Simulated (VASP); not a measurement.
**Si8HO16 (a cell with a defect): single point with PBE**

Si8HO16 (a cell with a defect):

```xyz
25
Lattice="0.0000 5.0814 7.0944 5.0814 0.0000 7.0944 5.0814 5.0814 0.0000" Properties=species:S:1:pos:R:3 pbc="T T T"
Si    3.5982    3.5531    3.5324
Si    8.6372    8.6228   10.6227
Si    4.0249    1.0069    5.2713
Si    3.9971    6.0820    5.2910
Si    6.0902    3.8581    8.8759
Si    6.1058    9.0940    8.8378
Si    1.4824    1.4356   -0.0460
Si    6.5567    6.6035    6.9667
O     4.5928    4.0020    2.3309
O     4.5861    3.9721    9.4200
O     5.5192    6.0251    5.9034
O     5.5337    6.0947   12.9636
O     3.6512    4.5830    4.7830
O     8.7254    9.6785   11.8485
O     6.2316    2.9691    7.5546
O     6.1820    8.0298    7.5891
O     1.3836    0.4250    1.2283
O     6.4831    5.5288    8.3904
O     2.0624    3.5895    2.9554
O     7.1354    8.5625    9.9868
O     8.0788    6.5131    6.4771
O     3.0000    6.5313    6.4842
O     3.9296    2.0445    4.0235
O     9.0143    7.1236   11.1342
H     6.7417    6.0415    9.1888
```

```yaml
Program: VASP 6.6.1
Task: single point
Functional: PBE
Potentials_or_basis: VASP PAW PBE potentials, release 64 (Si, O, H)
Cutoff: 520 eV
k_mesh: 1 × 1 × 1
Occupations: fermi-dirac, width 0.01 eV
Spin: no spin polarisation
Dipole_correction: no
Charge: 1
Further_INCAR_settings: ALGO = Normal; EDIFF = 1e-06; NBANDS = 82; NELECT = 128.0
```

```json
{"Largest force": "0.067 eV/Å"}
```

Forces in eV/Å, atoms in the order of the input:
```
Si  -0.044 -0.036  0.010
Si  -0.016 -0.020  0.004
Si   0.034 -0.031  0.005
Si   0.053 -0.031  0.012
Si  -0.036  0.045 -0.035
Si  -0.039  0.013 -0.012
Si   0.022  0.039  0.008
Si   0.012 -0.034  0.001
O    0.036  0.008  0.000
O    0.014  0.001  0.009
O   -0.050 -0.004 -0.002
O   -0.024 -0.007  0.009
O   -0.001  0.036 -0.027
O   -0.011  0.017 -0.029
O    0.003 -0.031  0.006
O   -0.001  0.008  0.029
O   -0.007 -0.016 -0.031
O   -0.005 -0.020 -0.024
O    0.048 -0.010  0.005
O    0.041 -0.016  0.010
O   -0.014  0.006 -0.005
O   -0.029 -0.002 -0.004
O    0.003  0.029  0.015
O    0.001  0.034  0.016
H    0.008  0.021  0.030
```

Levels at points of the mesh, in eV from the Fermi level:
```
           k point  band 61  band 62  band 63  band 64  band 65  band 66  band 67  band 68
(0.00, 0.00, 0.00)    -0.83    -0.51    -0.49    -0.31     4.92     7.35     8.13     8.24
```

Wall time 62 s on 1 thread of Intel Xeon 8481C, with other jobs on the host, peak memory 0.54 GiB.

Caveat: the k points lie up to 0.98 Å⁻¹ apart, too coarse for converged energies, forces and pressures; the cell carries a net charge on a neutralising background, which shifts energy and pressure; the cell is charged against a uniform background, so pressure and absolute levels hang on convention.
